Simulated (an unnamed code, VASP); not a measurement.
# Te2Mo in VASP and in the unnamed code

```
CELL_PARAMETERS angstrom
3.51800 0.00000 0.00000
-1.75900 3.04668 0.00000
0.00000 0.00000 35.00000
ATOMIC_POSITIONS crystal
Mo 0.33333 0.66667 0.30488
Mo 0.66667 0.33333 0.50000
Mo 0.33333 0.66667 0.69512
Te 0.66667 0.33333 0.35573
Te 0.66667 0.33333 0.25419
Te 0.33333 0.66667 0.55082
Te 0.33333 0.66667 0.44918
Te 0.66667 0.33333 0.74581
Te 0.66667 0.33333 0.64427
```

Alike in both runs: functional LDA; k mesh 12 × 12 × 1; no spin polarisation.

The unnamed code relaxed the structure, and its values are those at the end. VASP's run is a single point on that final structure, the one shown.

|  | VASP | unnamed code |
| --- | --- | --- |
| version | VASP 6.6.1 | unnamed code |
| potentials or method | VASP PAW LDA potentials, release 64 (Mo_sv, Te) | scalar-relativistic, plane waves, PAW |
| plane-wave cutoff (eV) | 520 | 440 |
| occupations | gaussian, width 0.01 eV | fixed |
| valence electrons in the cell | 78 | 138 |

The unnamed code gave:

- gap on the k mesh at the Fermi level (eV): 0.74
- least direct gap on the mesh (eV): 1.04
- rms of the force components (eV/Å): 0.000

**Question.** Estimate VASP's values.

**Answer.** gap on the k mesh at the Fermi level (eV): 0.73; least direct gap on the mesh (eV): 1.04; rms of the force components (eV/Å): 0.027.

LDA's correlation is that of Perdew and Zunger in VASP and of Perdew and Wang (1992) in the unnamed code. VASP's potentials hold 78 valence electrons a cell and the unnamed code's 138, so a difference there can come from the potentials and not from the codes. The unnamed code's warnings: xc potential rough in thin density.

Spin-orbit coupling is off throughout.

Cost of the runs:

- unnamed code: 48 s of wall time on 8 threads of an Intel Xeon Platinum 8375C (Ice Lake), started by `dft run input.yaml --threads 8 --pin off --max-ram 24576MiB --backend cpu --events-out ev --progress --plain --runs-dir out`.

Each time is that of a single run on a host shared with other jobs, which can slow it. The unnamed code's time covers its whole relaxation, of 7 steps. The unnamed code was a development build.
